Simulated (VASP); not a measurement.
# Si16F (a cell with a defect) in VASP: single point with PBEsol

Aim: the single point of Si16F (a cell with a defect) with PBEsol.

Everything below comes from runs of VASP 6.6.1. Logs are shortened: lines on timing, memory, paths and dates and some standing lists are left out, and cuts for length are marked.

### Step 1. The cell of the first run

The cell holds a defect, 17 atoms: a = 7.679 Å, b = 7.679 Å, c = 7.679 Å, α = 60.00°, β = 60.00°, γ = 60.00°.

### Step 2. Single point, PBEsol

File INCAR:

```
PREC     = Accurate       # precision mode
ENCUT    = 520            # plane-wave cutoff, eV
EDIFF    = 1E-6           # SCF threshold, eV
ISMEAR   = 0              # smearing method
SIGMA    = 0.05           # smearing width, eV
LREAL    = False          # projectors in reciprocal space
LASPH    = True           # aspherical terms in the spheres
NELM     = 120            # most SCF steps
ALGO     = Normal         # electronic algorithm
ISIF     = 2              # what is computed and relaxed
LWAVE    = False          # write WAVECAR
LCHARG   = True           # write CHGCAR
GGA      = PS             # functional
LELF     = True           # ELF
LVHAR    = True         
NBANDS   = 50             # bands
NELECT   = 72.0         
GGA_COMPAT= False
```

File KPOINTS:

```
regular mesh
0
Gamma
  2 2 2
```

File POSCAR:

```
Si16F
1.0
    0.0000000000      5.4300000000      5.4300000000
    5.4300000000      0.0000000000      5.4300000000
    5.4300000000      5.4300000000      0.0000000000
Si F
16 1
Direct
    0.0003581952      0.0022976059     -0.0013931860
    0.1247862799      0.1248164825      0.1248678637
   -0.0033800184      0.0009146409      0.5012026703
    0.1248837017      0.1247910681      0.6253835175
    0.0003199816      0.4979431860     -0.0014166667
    0.1265011971      0.6240290055      0.1246684162
    0.0003278085      0.4979478821      0.5030058932
    0.1242845304      0.6245130755      0.6255410681
    0.5006461326     -0.0005424494      0.0000730203
    0.6272965009      0.1250642726      0.1238294659
    0.5007721915     -0.0004169429      0.4998858195
    0.6224261510      0.1268990792      0.6254734807
    0.5050626151      0.4978427256     -0.0015173112
    0.6274377532      0.6233756906      0.1232530387
    0.4999861878      0.5017329650      0.4991090239
    0.6274154696      0.6234692449      0.6257889503
    0.3798692449      0.8716410681      0.3740082873
```

Potentials or basis: VASP PAW PBE potentials, release 64 (Si, F).

Run with:

```bash
cat potpaw_PBE.64/Si/POTCAR potpaw_PBE.64/F/POTCAR > POTCAR
mpirun -np 1 vasp_std > vasp.out
```

OUTCAR:

```text
PREC = Accurate
   ENCUT = 520
   EDIFF = 1E-6
   ISMEAR = 0
   LREAL = False
   LASPH = True
   NELM = 120
   ISIF = 2
   GGA = PS
   NELECT = 72.0

 ion  position               nearest neighbor table
   1  0.000  0.002  0.999-  10 2.34   2 2.34   4 2.34   6 2.37
   2  0.125  0.125  0.125-   5 2.34   1 2.34   9 2.36   3 2.36
   3  0.997  0.001  0.501-  12 2.35   4 2.36   2 2.36   8 2.36  17 2.40
   4  0.125  0.125  0.625-   7 2.34   1 2.34  11 2.36   3 2.36
   5  0.000  0.498  0.999-  14 2.34   8 2.34   2 2.34   6 2.37
   6  0.127  0.624  0.125-   1 2.37   7 2.37   5 2.37  13 2.37
   7  0.000  0.498  0.503-  16 2.34   8 2.34   4 2.34   6 2.37
   8  0.124  0.625  0.626-   5 2.34   7 2.34  15 2.36   3 2.36
   9  0.501  0.999  0.000-  17 2.34  12 2.35   2 2.36  10 2.36  14 2.36
  10  0.627  0.125  0.124-  13 2.34   1 2.34   9 2.36  11 2.36
  11  0.501  1.000  0.500-  12 2.35  17 2.35   4 2.36  10 2.36  16 2.36
  12  0.622  0.127  0.625-   3 2.35  11 2.35   9 2.35  15 2.35
  13  0.505  0.498  0.998-  14 2.34  16 2.34  10 2.34   6 2.37
  14  0.627  0.623  0.123-  13 2.34   5 2.34  15 2.36   9 2.36
  15  0.500  0.502  0.499-  17 2.32  12 2.35   8 2.36  16 2.36  14 2.36
  16  0.627  0.623  0.626-  13 2.34   7 2.34  15 2.36  11 2.36
  17  0.380  0.872  0.374-  15 2.32   9 2.34  11 2.35   3 2.40

  LATTYP: Found a face centered cubic cell.
 ALAT       =    10.8600000000

  Lattice vectors:

 A1 = (   0.0000000000,   5.4300000000,   5.4300000000)
 A2 = (   5.4300000000,   0.0000000000,   5.4300000000)
 A3 = (   5.4300000000,   5.4300000000,   0.0000000000)

Analysis of symmetry for initial positions (statically):
=====================================================================
 Subroutine PRICEL returns:
 Original cell was already a primitive cell.

 Routine SETGRP: Setting up the symmetry group for a
 face centered cubic supercell.

 Subroutine GETGRP returns: Found  1 space group operations
 (whereof  1 operations were pure point group operations)
 out of a pool of 48 trial point group operations.

The static configuration has the point symmetry C_1 .

Analysis of symmetry for dynamics (positions and initial velocities):
=====================================================================
 Subroutine PRICEL returns:
 Original cell was already a primitive cell.

 Routine SETGRP: Setting up the symmetry group for a
 face centered cubic supercell.

 Subroutine GETGRP returns: Found  1 space group operations
 (whereof  1 operations were pure point group operations)
 out of a pool of 48 trial point group operations.

The dynamic configuration has the point symmetry C_1 .

 Subroutine INISYM returns: Found  1 space group operations
 (whereof  1 operations are pure point group operations),
 and found     1 'primitive' translations

----------------------------------------------------------------------------------------

                                     Primitive cell

  volume of cell :     320.2060

  direct lattice vectors                    reciprocal lattice vectors
     0.000000000  5.430000000  5.430000000    -0.092081031  0.092081031  0.092081031
     5.430000000  0.000000000  5.430000000     0.092081031 -0.092081031  0.092081031
     5.430000000  5.430000000  0.000000000     0.092081031  0.092081031 -0.092081031

  length of vectors
     7.679179644  7.679179644  7.679179644     0.159489025  0.159489025  0.159489025

  position of ions in fractional coordinates (direct lattice)
     0.000358195  0.002297606  0.998606814
     0.124786280  0.124816483  0.124867864
     0.996619982  0.000914641  0.501202670
     0.124883702  0.124791068  0.625383517
     0.000319982  0.497943186  0.998583333
     0.126501197  0.624029005  0.124668416
[... 9 lines left out ...]
     0.627415470  0.623469245  0.625788950
     0.379869245  0.871641068  0.374008287

  ion indices of the primitive-cell ions
   primitive index   ion index
                 1           1
                 2           2
                 3           3
                 4           4
                 5           5
                 6           6
[... 9 lines left out ...]
                16          16
                17          17

----------------------------------------------------------------------------------------

 KPOINTS: regular mesh

Automatic generation of k-mesh.
 Grid dimensions read from file:
 generate k-points for:    2    2    2

 Generating k-lattice:

  Cartesian coordinates                     Fractional coordinates (reciprocal lattice)
    -0.046040516  0.046040516  0.046040516     0.500000000  0.000000000  0.000000000
     0.046040516 -0.046040516  0.046040516     0.000000000  0.500000000  0.000000000
     0.046040516  0.046040516 -0.046040516     0.000000000  0.000000000  0.500000000

  Length of vectors
     0.079744512  0.079744512  0.079744512

  Shift w.r.t. Gamma in fractional coordinates (k-lattice)
     0.000000000  0.000000000  0.000000000

 Subroutine IBZKPT returns following result:
 ===========================================

 Found      8 irreducible k-points:

 Following reciprocal coordinates:
            Coordinates               Weight
  0.000000  0.000000  0.000000      1.000000
  0.500000  0.000000  0.000000      1.000000
  0.000000  0.500000  0.000000      1.000000
  0.000000  0.000000  0.500000      1.000000
  0.500000  0.500000  0.500000      1.000000
  0.500000  0.500000  0.000000      1.000000
  0.000000  0.500000  0.500000      1.000000
  0.500000  0.000000  0.500000      1.000000
   k-points           NKPTS =      8   k-points in BZ     NKDIM =      8   number of bands    NBANDS=     50
   number of dos      NEDOS =    301   number of ions     NIONS =     17
   total plane-waves  NPLWV = 216000
   dimension x,y,z NGX =    60 NGY =   60 NGZ =   60
   dimension x,y,z NGXF=   120 NGYF=  120 NGZF=  120
   ions per type =              16   1
   NGX,Y,Z   is equivalent  to a cutoff of  12.99, 12.99, 12.99 a.u.
   NGXF,Y,Z  is equivalent  to a cutoff of  25.98, 25.98, 25.98 a.u.
 SYSTEM =  unknown system
   PREC   = accura    normal or accurate (medium, high low for compatibility)
   ISTART =      0    job   : 0-new  1-cont  2-samecut
   ICHARG =      2    charge: 1-file 2-atom 10-const
   ISPIN  =      1    spin polarized calculation?
   LNONCOLLINEAR =      F non collinear calculations
   LSORBIT =      F    spin-orbit coupling
   LASPH  =      T    aspherical Exc in radial PAW
   ENCUT  =  520.0 eV  38.22 Ry    6.18 a.u.  14.28 14.28 14.28*2*pi/ulx,y,z
   NELM   =    120;   NELMIN=  2; NELMDL= -5     # of ELM steps
   EDIFF  = 0.1E-05   stopping-criterion for ELM
   LREAL  =      F    real-space projection
   EDIFFG = 0.1E-04   stopping-criterion for IOM
   NSW    =      0    number of steps for IOM
   IBRION =     -1    ionic relax: 0-MD 1-quasi-New 2-CG
   NFREE  =      0    steps in history (QN), initial steepest desc. (CG)
   ISIF   =      2    stress and relaxation
   ISYM   =      2    0-nonsym 1-usesym 2-fastsym
   POTIM  = 0.5000    time-step for ionic-motion
   TEBEG  =    0.0;   TEEND  =   0.0 temperature during run
   PSTRESS=    0.0 pullay stress
   NELECT =      72.0000    total number of electrons
   NUPDOWN=      -1.0000    fix difference up-down
   EMIN   =  10.00;   EMAX   =-10.00  energy-range for DOS
   EFERMI =   0.00;   METHOD = LEGACY
   ISMEAR =     0;   SIGMA  =   0.05  broadening in eV -4-tet -1-fermi 0-gaus
   EFERMI_NEDOS =   21; number of points for ismear=-14 and -15
   IALGO  =     38    algorithm
   IMIX   =      4    mixing-type and parameters
     AMIX     =   0.40;   BMIX     =  1.00
     AMIX_MAG =   1.60;   BMIX_MAG =  1.00
  volume/ion in A,a.u.               =      18.84       127.11
  Fermi-wavevector in a.u.,A,eV,Ry     =   0.995503  1.881228 13.483726  0.991026
  Thomas-Fermi vector in A             =   2.127527
   LORBIT       =      0    0 simple, 1 ext, 2 COOP (PROOUT), +10 PAW based schemes
   GGA     = PS    functional components
   LHFCALC =     F    Hartree Fock is set to
   AEXX    =    0.0000 exact exchange contribution
   IVDW    =     0    specifies the selected vdW correction
   LEPSILON=     F    determine dielectric tensor
   LRPA    =     F    only Hartree local field effects (RPA)
 non-spin polarized calculation
 Gauss-broadening in eV      SIGMA  =   0.05
  energy-cutoff  :      520.00
  volume of cell :      320.21
 maximum number of plane-waves:      8646
 NGX is ok and might be reduce to    60

 number of electron      72.0000003 magnetization

 Free energy of the ion-electron system (eV)
  ---------------------------------------------------
  ext. energy  EPLUGINS =         0.00000000
  ---------------------------------------------------
  free energy    TOTEN  =       -87.92117136 eV

  energy without entropy =      -87.92117136  energy(sigma->0) =      -87.92117136

 E-fermi :   6.2560     XC(G=0):  -9.7351

 val. band max:        5.9878283247   @ k =   0.0000   0.0000   0.0000
 cond. band min:       6.4974115036   @ k =   0.0000   0.0000   0.0000
 fundamental gap:      0.5095831789
 Fermi energy:         6.2559863896

 k-point     1 :       0.0000    0.0000    0.0000
  band No.  band energies     occupation
      1     -17.3478      2.00000
      2      -5.9270      2.00000
      3      -3.8940      2.00000
      4      -3.8869      2.00000
      5      -3.8726      2.00000
      6      -3.5446      2.00000
[... 40 lines left out ...]
     47       8.4848      0.00000
     48       8.4903      0.00000

 k-point     2 :       0.5000    0.0000    0.0000
  band No.  band energies     occupation
      1     -17.3479      2.00000
      2      -5.3321      2.00000
      3      -5.0252      2.00000
      4      -3.5947      2.00000
      5      -3.5841      2.00000
      6      -3.3853      2.00000
[... 298 lines left out ...]
 k-point     8 :       0.5000    0.0000    0.5000
  band No.  band energies     occupation
      1     -17.3478      2.00000
      2      -5.0125      2.00000
      3      -4.8638      2.00000
      4      -4.1627      2.00000
      5      -4.1520      2.00000
      6      -3.9468      2.00000
[... 40 lines left out ...]
     47      10.1058      0.00000
     48      10.3980      0.00000
 [bands above 48 left out]

------------------------ aborting loop because EDIFF is reached ----------------------------------------

  FORCE on cell =-STRESS in cart. coord.  units (eV):
  Direction    XX          YY          ZZ          XY          YZ          ZX
  --------------------------------------------------------------------------------------
  -------------------------------------------------------------------------------------
  Total       15.2252768     15.2252212     15.2249933      0.0194138     -0.0212907      0.0199726
  in kB       76.1809343     76.1806561     76.1795158      0.0971385     -0.1065299      0.0999346
  external PRESSURE =      76.1803687 kB  Pullay stress =       0.0000000 kB

 VOLUME and BASIS-vectors are now :
 -----------------------------------------------------------------------------
  energy-cutoff  :      520.00
  volume of cell :      320.21
      direct lattice vectors                 reciprocal lattice vectors
     0.000000000  5.430000000  5.430000000    -0.092081031  0.092081031  0.092081031
     5.430000000  0.000000000  5.430000000     0.092081031 -0.092081031  0.092081031
     5.430000000  5.430000000  0.000000000     0.092081031  0.092081031 -0.092081031

 POSITION                                       TOTAL-FORCE (eV/Angst)
 -----------------------------------------------------------------------------------
      5.43491      5.42438      0.01442        -0.001345      0.001465     -0.003418
      1.35579      1.35562      1.35534        -0.000945      0.007280      0.000392
      2.72650      8.13318      5.41661        -0.014601      0.014223      0.012529
      4.07345      4.07395      1.35573        -0.006950      0.000792      0.000414
      8.12614      5.42404      2.70557         0.005612      0.003597      0.003863
      4.06543      1.36385      4.07538        -0.004976      0.004543      0.002475
[... 9 lines left out ...]
      6.78347      6.80490      6.79230        -0.002664     -0.012404      0.001846
      6.76388      4.09355      6.79570         0.030205     -0.027034     -0.012176
 -----------------------------------------------------------------------------------
    total drift:                               -0.000061      0.000025      0.000203

  FREE ENERGIE OF THE ION-ELECTRON SYSTEM (eV)
  ---------------------------------------------------
  free  energy   TOTEN  =       -87.9211713563 eV

  energy  without entropy=      -87.9211713563  energy(sigma->0) =      -87.92117136
```

Wall time 5.7 min (1 thread of Intel Xeon (Emerald Rapids), shared host); peak memory 0.53 GiB.

Results:

* Free energy: -87.9212 eV
* Largest force: 0.042 eV/Å

Forces in eV/Å, atoms in the order of the input:
```
Si  -0.001  0.001 -0.003
Si  -0.001  0.007  0.000
Si  -0.015  0.014  0.013
Si  -0.007  0.001  0.000
Si   0.006  0.004  0.004
Si  -0.005  0.005  0.002
Si  -0.003 -0.005  0.003
Si  -0.001  0.001  0.008
Si  -0.008 -0.001  0.006
Si  -0.002  0.002 -0.012
Si  -0.001  0.006  0.005
Si   0.000  0.000  0.001
Si   0.012 -0.012 -0.012
Si   0.012  0.003  0.002
Si  -0.013  0.013 -0.008
Si  -0.003 -0.012  0.002
F    0.030 -0.027 -0.012
```

Caveat: the k points lie up to 0.50 Å⁻¹ apart; the cell carries a net charge on a neutralising background, which shifts energy and pressure; the cell is charged against a uniform background, so pressure and absolute levels hang on convention; the PAW data sets were made with another functional, which shifts forces and pressure a little.
